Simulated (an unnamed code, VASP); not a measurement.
# One calculation of CdSe, two programs

```
CELL_PARAMETERS angstrom
4.33900 0.00000 0.00000
-2.16950 3.75769 0.00000
0.00000 0.00000 7.08111
ATOMIC_POSITIONS crystal
Cd 0.66667 0.33333 0.99967
Cd 0.33333 0.66667 0.49967
Se 0.66667 0.33333 0.37533
Se 0.33333 0.66667 0.87533
```

Alike in both runs: task single point; functional r2SCAN; k mesh 10 × 10 × 6; occupations gaussian, width 0.1 eV; no spin polarisation.

|  | VASP | unnamed code |
| --- | --- | --- |
| version | VASP 6.6.1 | unnamed code |
| potentials or method | VASP PAW PBE potentials, release 64 (Cd, Se) | scalar-relativistic, plane waves, PAW |
| plane-wave cutoff (eV) | 520 | 500 |
| valence electrons in the cell | 36 | 72 |

The unnamed code gave:

```
pressure (GPa) : 0.0
```

Problem. What did VASP give for the same quantities?

Solution. Pressure (GPa): 0.2.

VASP's potentials were made for PBE, not for r2SCAN. VASP's potentials hold 36 valence electrons a cell and the unnamed code's 72, so a difference there can come from the potentials and not from the codes.

Cost of the runs:

- unnamed code: 65 s of wall time on 4 threads of an Arm Neoverse V2, started by `dft run input.yaml --threads 4 --pin off --max-ram 7168MiB --backend cpu --events-out ev --progress --plain --runs-dir out`.

Each run was timed once on a host shared with other jobs, which can slow it. A run may also have computed things that aren't shown. The unnamed code was a development build. These times show the scale of the cost.
